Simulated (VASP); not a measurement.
# NiGe (Cmmm) in VASP: further runs

The runs below take NiGe through relaxation of cell and atoms, with PBE.

Everything below comes from runs of VASP 6.6.1. Logs are shortened: lines on timing, memory, paths and dates and some standing lists are left out, and cuts for length are marked.

**1. The cell of the first run**

Symmetry: Cmmm, No. 65, orthorhombic system. Conventional cell: a = 3.071 Å, b = 4.389 Å, c = 4.301 Å, α = 90.00°, β = 90.00°, γ = 90.00°. Ni (site symmetry mmm) has 8 Ge at 2.64 to 3.07 Å and 6 Ni at 2.68 to 3.07 Å within 3.5 Å. Ge (site symmetry mmm) has 8 Ni at 2.64 to 3.07 Å and 6 Ge at 2.68 to 3.07 Å within 3.5 Å.

The cell was generated, and may not be a known phase.

**2. Relaxation of cell and atoms, PBE, collinear spin, ferromagnetic start**

INCAR reads:

```
ALGO = Normal ; EDIFF = 1E-7
EDIFFG = -0.08 ; ENCUT = 600
GGA = PE ; GGA_COMPAT = False
IBRION = 2 ; ISIF = 3
ISMEAR = 0 ; ISPIN = 2
LASPH = True ; LCHARG = False
LMAXMIX = 4 ; LORBIT = 11
LREAL = False ; LWAVE = False
MAGMOM = 2 0 ; NELM = 200
NELMIN = 4 ; NSW = 36
PREC = Accurate ; SIGMA = 0.2
```

KPOINTS reads:

```
k-points
0
Gamma
  8 8 5
```

POSCAR reads:

```
NiGe
1.0
    1.5352901900     -2.1943437600      0.0000000000
    1.5352901900      2.1943437600      0.0000000000
    0.0000000000      0.0000000000      4.3005606000
Ni Ge
1 1
Direct
    0.0000000000      0.0000000000      0.0000000000
    0.5000000000      0.5000000000      0.5000000000
```

Potentials or basis: VASP PAW PBE potentials, release 64 (Ni, Ge_d).

Launch:

```
$ cat potpaw_PBE.64/Ni/POTCAR potpaw_PBE.64/Ge_d/POTCAR > POTCAR
$ mpirun -np 1 vasp_std > vasp.out
```

OUTCAR:

```text
EDIFF = 1E-7
   EDIFFG = -0.08
   ENCUT = 600
   GGA = PE
   IBRION = 2
   ISIF = 3
   ISMEAR = 0
   ISPIN = 2
   LASPH = True
   LORBIT = 11
   LREAL = False
   NELM = 200
   NELMIN = 4
   NSW = 36
   PREC = Accurate

 ion  position               nearest neighbor table
   1  0.000  0.000  0.000-   2 2.64   2 2.64   2 2.64   2 2.64
   2  0.500  0.500  0.500-   1 2.64   1 2.64   1 2.64   1 2.64

  LATTYP: Found a base centered orthorhombic cell.
 ALAT       =     3.0705803800
 B/A-ratio  =     1.4292697070
 C/A-ratio  =     1.4005692956

  Lattice vectors:

 A1 = (   1.5352901900,  -2.1943437600,   0.0000000000)
 A2 = (   1.5352901900,   2.1943437600,   0.0000000000)
 A3 = (   0.0000000000,   0.0000000000,   4.3005606000)

Analysis of symmetry for initial positions (statically):
=====================================================================
 Subroutine PRICEL returns:
 Original cell was already a primitive cell.

 Routine SETGRP: Setting up the symmetry group for a
 base centered orthorhombic supercell.

 Subroutine GETGRP returns: Found  8 space group operations
 (whereof  8 operations were pure point group operations)
 out of a pool of  8 trial point group operations.

The static configuration has the point symmetry D_2h.

Analysis of symmetry for dynamics (positions and initial velocities):
=====================================================================
 Subroutine PRICEL returns:
 Original cell was already a primitive cell.

 Routine SETGRP: Setting up the symmetry group for a
 base centered orthorhombic supercell.

 Subroutine GETGRP returns: Found  8 space group operations
 (whereof  8 operations were pure point group operations)
 out of a pool of  8 trial point group operations.

The dynamic configuration has the point symmetry D_2h.

Analysis of structural, dynamic, and magnetic symmetry:
=====================================================================
 Subroutine PRICEL returns:
 Original cell was already a primitive cell.

 Routine SETGRP: Setting up the symmetry group for a
 base centered orthorhombic supercell.

 Subroutine GETGRP returns: Found  8 space group operations
 (whereof  8 operations were pure point group operations)
 out of a pool of  8 trial point group operations.

The overall configuration has the point symmetry D_2h.

 Subroutine INISYM returns: Found  8 space group operations
 (whereof  8 operations are pure point group operations),
 and found     1 'primitive' translations

----------------------------------------------------------------------------------------

                                     Primitive cell

  volume of cell :      28.9768

  direct lattice vectors                    reciprocal lattice vectors
     1.535290190 -2.194343760  0.000000000     0.325671331 -0.227858556  0.000000000
     1.535290190  2.194343760  0.000000000     0.325671331  0.227858556  0.000000000
     0.000000000  0.000000000  4.300560600     0.000000000  0.000000000  0.232527824

  length of vectors
     2.678107635  2.678107635  4.300560600     0.397468662  0.397468662  0.232527824

  position of ions in fractional coordinates (direct lattice)
     0.000000000  0.000000000  0.000000000
     0.500000000  0.500000000  0.500000000

  ion indices of the primitive-cell ions
   primitive index   ion index
                 1           1
                 2           2

----------------------------------------------------------------------------------------

 KPOINTS: k-points

Automatic generation of k-mesh.
 Grid dimensions read from file:
 generate k-points for:    8    8    5

 Generating k-lattice:

  Cartesian coordinates                     Fractional coordinates (reciprocal lattice)
     0.040708916 -0.028482319  0.000000000     0.125000000 -0.000000000  0.000000000
     0.040708916  0.028482319  0.000000000    -0.000000000  0.125000000  0.000000000
     0.000000000  0.000000000  0.046505565     0.000000000  0.000000000  0.200000000

  Length of vectors
     0.049683583  0.049683583  0.046505565

  Shift w.r.t. Gamma in fractional coordinates (k-lattice)
     0.000000000  0.000000000  0.000000000

 Subroutine IBZKPT returns following result:
 ===========================================

 Found     63 irreducible k-points:

 Following reciprocal coordinates:
            Coordinates               Weight
  0.000000  0.000000  0.000000      1.000000
  0.125000 -0.000000  0.000000      4.000000
  0.250000 -0.000000  0.000000      4.000000
  0.375000 -0.000000  0.000000      4.000000
  0.500000 -0.000000  0.000000      2.000000
  0.125000  0.125000  0.000000      2.000000
[... 16 lines left out ...]
  0.125000 -0.000000  0.200000      8.000000
  0.250000 -0.000000  0.200000      8.000000
 [... further k-points ...]
   k-points           NKPTS =     63   k-points in BZ     NKDIM =     63   number of bands    NBANDS=     17
   number of dos      NEDOS =    301   number of ions     NIONS =      2
   total plane-waves  NPLWV =  20736
   dimension x,y,z NGX =    24 NGY =   24 NGZ =   36
   dimension x,y,z NGXF=    48 NGYF=   48 NGZF=   72
   ions per type =               1   1
   NGX,Y,Z   is equivalent  to a cutoff of  14.90, 14.90, 13.92 a.u.
   NGXF,Y,Z  is equivalent  to a cutoff of  29.80, 29.80, 27.83 a.u.
 SYSTEM =  unknown system
   PREC   = accura    normal or accurate (medium, high low for compatibility)
   ISTART =      0    job   : 0-new  1-cont  2-samecut
   ICHARG =      2    charge: 1-file 2-atom 10-const
   ISPIN  =      2    spin polarized calculation?
   LNONCOLLINEAR =      F non collinear calculations
   LSORBIT =      F    spin-orbit coupling
   LASPH  =      T    aspherical Exc in radial PAW
   ENCUT  =  600.0 eV  44.10 Ry    6.64 a.u.   5.35  5.35  8.59*2*pi/ulx,y,z
   NELM   =    200;   NELMIN=  4; NELMDL= -5     # of ELM steps
   EDIFF  = 0.1E-06   stopping-criterion for ELM
   LREAL  =      F    real-space projection
   EDIFFG = -.8E-01   stopping-criterion for IOM
   NSW    =     36    number of steps for IOM
   IBRION =      2    ionic relax: 0-MD 1-quasi-New 2-CG
   NFREE  =      1    steps in history (QN), initial steepest desc. (CG)
   ISIF   =      3    stress and relaxation
   ISYM   =      2    0-nonsym 1-usesym 2-fastsym
   POTIM  = 0.5000    time-step for ionic-motion
   TEBEG  =    0.0;   TEEND  =   0.0 temperature during run
   PSTRESS=    0.0 pullay stress
   NELECT =      24.0000    total number of electrons
   NUPDOWN=      -1.0000    fix difference up-down
   EMIN   =  10.00;   EMAX   =-10.00  energy-range for DOS
   EFERMI =   0.00;   METHOD = LEGACY
   ISMEAR =     0;   SIGMA  =   0.20  broadening in eV -4-tet -1-fermi 0-gaus
   EFERMI_NEDOS =   21; number of points for ismear=-14 and -15
   IALGO  =     38    algorithm
   IMIX   =      4    mixing-type and parameters
     AMIX     =   0.40;   BMIX     =  1.00
     AMIX_MAG =   1.60;   BMIX_MAG =  1.00
  volume/ion in A,a.u.               =      14.49        97.77
  Fermi-wavevector in a.u.,A,eV,Ry     =   1.537429  2.905320 32.159943  2.363689
  Thomas-Fermi vector in A             =   2.643939
   LORBIT       =     11    0 simple, 1 ext, 2 COOP (PROOUT), +10 PAW based schemes
   GGA     = PE    functional components
   LHFCALC =     F    Hartree Fock is set to
   AEXX    =    0.0000 exact exchange contribution
   IVDW    =     0    specifies the selected vdW correction
   LEPSILON=     F    determine dielectric tensor
   LRPA    =     F    only Hartree local field effects (RPA)
 conjugate gradient relaxation of ions
 spin polarized calculation
 Gauss-broadening in eV      SIGMA  =   0.20
  energy-cutoff  :      600.00
  volume of cell :       28.98
 maximum number of plane-waves:       982
 NGX is ok and might be reduce to    24

--------------------------------------- Ionic step        1  -------------------------------------------

 number of electron      23.9999994 magnetization       0.0002998

 number of electron      23.9999994 magnetization      -0.0000578

 Free energy of the ion-electron system (eV)
  ---------------------------------------------------
  ext. energy  EPLUGINS =         0.00000000
  ---------------------------------------------------
  free energy    TOTEN  =        -9.68321851 eV

  energy without entropy =       -9.66174927  energy(sigma->0) =       -9.67248389

------------------------ aborting loop because EDIFF is reached ----------------------------------------

  FORCE on cell =-STRESS in cart. coord.  units (eV):
  Direction    XX          YY          ZZ          XY          YZ          ZX
  --------------------------------------------------------------------------------------
  -------------------------------------------------------------------------------------
  Total       -0.8346014      0.6984091     -3.4753959      0.0000000      0.0000000      0.0000000
  in kB      -46.1465772     38.6162647   -192.1607408      0.0000000      0.0000000      0.0000000
  external PRESSURE =     -66.5636844 kB  Pullay stress =       0.0000000 kB

 VOLUME and BASIS-vectors are now :
 -----------------------------------------------------------------------------
  energy-cutoff  :      600.00
  volume of cell :       28.98
      direct lattice vectors                 reciprocal lattice vectors
     1.535290190 -2.194343760  0.000000000     0.325671331 -0.227858556  0.000000000
     1.535290190  2.194343760  0.000000000     0.325671331  0.227858556  0.000000000
     0.000000000  0.000000000  4.300560600     0.000000000  0.000000000  0.232527824
[... 122 lines left out ...]
  FREE ENERGIE OF THE ION-ELECTRON SYSTEM (eV)
  ---------------------------------------------------
  free  energy   TOTEN  =        -9.9523475603 eV

  energy  without entropy=       -9.9310278150  energy(sigma->0) =       -9.94168769

--------------------------------------- Ionic step        5  -------------------------------------------

 number of electron      24.0000008 magnetization       0.0000006

 number of electron      24.0000008 magnetization      -0.0000009

 Free energy of the ion-electron system (eV)
  ---------------------------------------------------
  ext. energy  EPLUGINS =         0.00000000
  ---------------------------------------------------
  free energy    TOTEN  =        -9.95475279 eV

  energy without entropy =       -9.93322288  energy(sigma->0) =       -9.94398784

 E-fermi :   8.8138     XC(G=0): -12.4307

 val. band max:        8.7796135541   @ k =   0.3750   0.3750   0.4000
 cond. band min:       8.8205405526   @ k =   0.3750   0.3750   0.4000
 fundamental gap:      0.0409269985
 Fermi energy:         8.8137552798

 spin component 1

 k-point     1 :       0.0000    0.0000    0.0000
  band No.  band energies     occupation
      1     -16.2279      1.00000
      2     -16.1902      1.00000
      3     -16.0801      1.00000
      4     -16.0596      1.00000
      5     -16.0489      1.00000
      6      -4.4094      1.00000
[... 9 lines left out ...]
     16      21.4359      0.00000
     17      22.4780      0.00000
[... 441 lines left out ...]
 k-point    24 :       0.2500   -0.0000    0.2000
  band No.  band energies     occupation
      1     -16.2292      1.00000
      2     -16.1429      1.00000
      3     -16.0871      1.00000
      4     -16.0558      1.00000
      5     -16.0458      1.00000
      6      -2.7148      1.00000
[... 9 lines left out ...]
     16      18.0778      0.00000
     17      19.0905      0.00000

 [... further k-points ...]

 spin component 2

 k-point     1 :       0.0000    0.0000    0.0000
  band No.  band energies     occupation
      1     -16.2279      1.00000
      2     -16.1902      1.00000
      3     -16.0801      1.00000
      4     -16.0596      1.00000
      5     -16.0489      1.00000
      6      -4.4094      1.00000
[... 9 lines left out ...]
     16      21.4360      0.00000
     17      22.4780      0.00000
[... 482 lines left out ...]
 POSITION                                       TOTAL-FORCE (eV/Angst)
 -----------------------------------------------------------------------------------
      0.00000      0.00000      0.00000         0.000000      0.000000      0.000000
      1.54454      0.00000      1.88273         0.000000      0.000000      0.000000
 -----------------------------------------------------------------------------------
    total drift:                                0.000000      0.000000     -0.000000

  FREE ENERGIE OF THE ION-ELECTRON SYSTEM (eV)
  ---------------------------------------------------
  free  energy   TOTEN  =        -9.9547527891 eV

  energy  without entropy=       -9.9332228848  energy(sigma->0) =       -9.94398784

 reached required accuracy - stopping structural energy minimisation

 total charge

# of ion       s       p       d       tot
------------------------------------------
    1        0.390   0.408   8.462   9.260
    2        1.177   1.097  10.075  12.349
--------------------------------------------------
tot          1.566   1.505  18.538  21.609

 magnetization (x)

# of ion       s       p       d       tot
------------------------------------------
    1        0.000   0.000   0.000   0.000
    2       -0.000  -0.000  -0.000  -0.000
--------------------------------------------------
tot          0.000  -0.000   0.000   0.000
```

Run time: 5.2 min. Hardware: 1 thread of Oxide Virtual Turin-like, shared host; peak memory 0.19 GiB.

Results:

| Property | Result |
| --- | --- |
| Free energy | -9.9548 eV |
| Relaxed volume | 13.79 Å³/atom |
| Relaxed cell | a = 2.830 Å, b = 2.830 Å, c = 3.765 Å, α = 90.00°, β = 90.00°, γ = 113.84° |
| Space group after relaxing (to 0.1 Å) | Cmmm (No. 65) |
| Energy gained by relaxing | 135.8 meV/atom |
| Ionic steps | 5 |
| Pressure after relaxing | -0.3 GPa |
| Band gap on the k mesh | zero (filled and empty bands overlap) |
| Net moment | 0.00 μB per cell |
| Valence electrons inside the program's atomic spheres | Ni 9.26; Ge 12.35 |

Step by step:
```
step  energy change (eV)  largest force (eV/Å)  pressure (GPa)  volume (Å³)
   1              0.0000                0.0000           -6.66        28.98
   2             -0.2112                0.0000            3.30        26.45
   3             -0.2162                0.0000            5.50        26.09
   4             -0.2691                0.0000            0.93        27.19
   5             -0.2715                0.0000           -0.29        27.58
```

Final structure:
```yaml
crystal:
  lattice:
    - [1.54454, -2.37106, 0.00000]
    - [1.54454, 2.37106, 0.00000]
    - [0.00000, 0.00000, 3.76545]
  atoms:
    - { symbol: Ni, position: [0.00000, 0.00000, 0.00000] }
    - { symbol: Ge, position: [0.50000, 0.50000, 0.50000] }
```

Caveat: the moments typed at the start vanished in this run.

[end of part 1 of 2]

The gap in the log of VASP goes by the Fermi energy; the results here count the filled bands.